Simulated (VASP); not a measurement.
Wanted: the native input for a VASP 6.6.1 run.

- Task: single point
- Functional: PBEsol
- Potentials or basis: VASP PAW PBE potentials, release 64 (Ti_sv, Co)
- Cutoff: 520 eV
- k mesh: 10 × 10 × 10
- Occupations: gaussian, width 0.2 eV
- Spin: collinear spin, ferromagnetic start
- Starting moments: [0.0, 0.0, 0.0, 0.0, 0.59, 0.59] μB
- Dipole correction: no
- Further INCAR settings: ALGO = Fast; EDIFF = 1e-06; NBANDS = 46

The structure of Ti2Co lies in POSCAR:

```
Ti2Co
1.0
    0.0000000000      3.3650000000      3.3650000000
    3.3650000000      0.0000000000      3.3650000000
    3.3650000000      3.3650000000      0.0000000000
Ti Co
4 2
Direct
    0.1250000000      0.1250000000      0.1250000000
    0.6250000000      0.1250000000      0.1250000000
    0.1250000000      0.1250000000      0.6250000000
    0.1250000000      0.6250000000      0.1250000000
    0.5000000000      0.5000000000      0.5000000000
    0.7500000000      0.7500000000      0.7500000000
```

The input as run:

INCAR

```
SYSTEM = Ti2Co
PREC = Accurate
ENCUT = 520
EDIFF = 1E-6
ISMEAR = 0
SIGMA = 0.2
LREAL = .FALSE.
LASPH = .TRUE.
NELM = 150
ALGO = Fast
ISIF = 2
LWAVE = .FALSE.
LCHARG = .FALSE.
ISPIN = 2
MAGMOM = 0 0 0 0 0.59 0.59
LORBIT = 11
LMAXMIX = 4
GGA = PS
NBANDS = 46
```

KPOINTS

```
Automatic mesh
0
G
  10 10 10
  0 0 0
```

Potentials or basis: VASP PAW PBE potentials, release 64 (Ti_sv, Co).

The run is started by

```bash
$ cat potpaw_PBE.64/Ti_sv/POTCAR potpaw_PBE.64/Co/POTCAR > POTCAR
$ mpirun -np 1 vasp_std > vasp.out
```

It gave:

```
Pressure                                              : 16.0 GPa
Net moment                                            : 0.90 μB per cell
Site moments                                          : Ti +0.02; Co +0.44 μB
Valence electrons inside the program's atomic spheres : Ti 10.79; Co 8.12
```

Caveat: the cell stands under pressure; the PAW data sets were made with another functional, which shifts forces and pressure a little.

Run time: 13 min on 1 thread of Intel(R) Xeon(R) 6975P-C (Granite Rapids), on a shared host, peak memory 0.4 GiB.
